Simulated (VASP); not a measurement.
Here is a VASP 6.6.1 calculation.

File INCAR:

```
SYSTEM = Cu
  PREC = Accurate
  ENCUT = 520
  EDIFF = 1E-6
  ISMEAR = -1
  SIGMA = 0.03
  LREAL = .FALSE.
  LASPH = .TRUE.
  NELM = 120
  ALGO = Normal
  ISIF = 2
  LWAVE = .FALSE.
  LCHARG = .FALSE.
  LDIPOL = .TRUE.
  IDIPOL = 3
  DIPOL = 0.5 0.5 0.500
  GGA = PS
  NBANDS = 48
  GGA_COMPAT = .FALSE.
  NELMDL = -8
```

File KPOINTS:

```
Automatic mesh
0
G
  15 15 1
  0 0 0
```

File POSCAR:

```
Cu
1.0
    2.5195283580      0.0000000000      0.0000000000
    1.2597641790      2.1819755640      0.0000000000
    0.0000000000      0.0000000000     28.3431177410
Cu
7
Direct
    0.0000000000      0.0000000000      0.2822554693
    0.3333333333      0.3333333333      0.3548369796
    0.6666666667      0.6666666667      0.4274184898
    0.0000000000      0.0000000000      0.5000000000
    0.3333333333      0.3333333333      0.5725815102
    0.6666666667      0.6666666667      0.6451630204
    0.0000000000      0.0000000000      0.7177445307
```

Potentials or basis: VASP PAW PBE potentials, release 64 (Cu).

The run is started by

```bash
$ cat potpaw_PBE.64/Cu/POTCAR > POTCAR
$ mpirun -np 1 vasp_std > vasp.out
```

(1) What does it give for the band gap on the k mesh?

(2) Estimate the largest force.

## Answers

(1) zero (an odd number of electrons rules out a gap without spin polarisation).

(2) 0.076 eV/Å.

Caveat: the PAW data sets were made with another functional, which shifts forces and pressure a little.

Run time: the PBEsol single point behind this (7 atoms in its input) took 9.7 min of wall time on one MPI rank of virtual AMD Turin. The host was shared, so the time is rough.
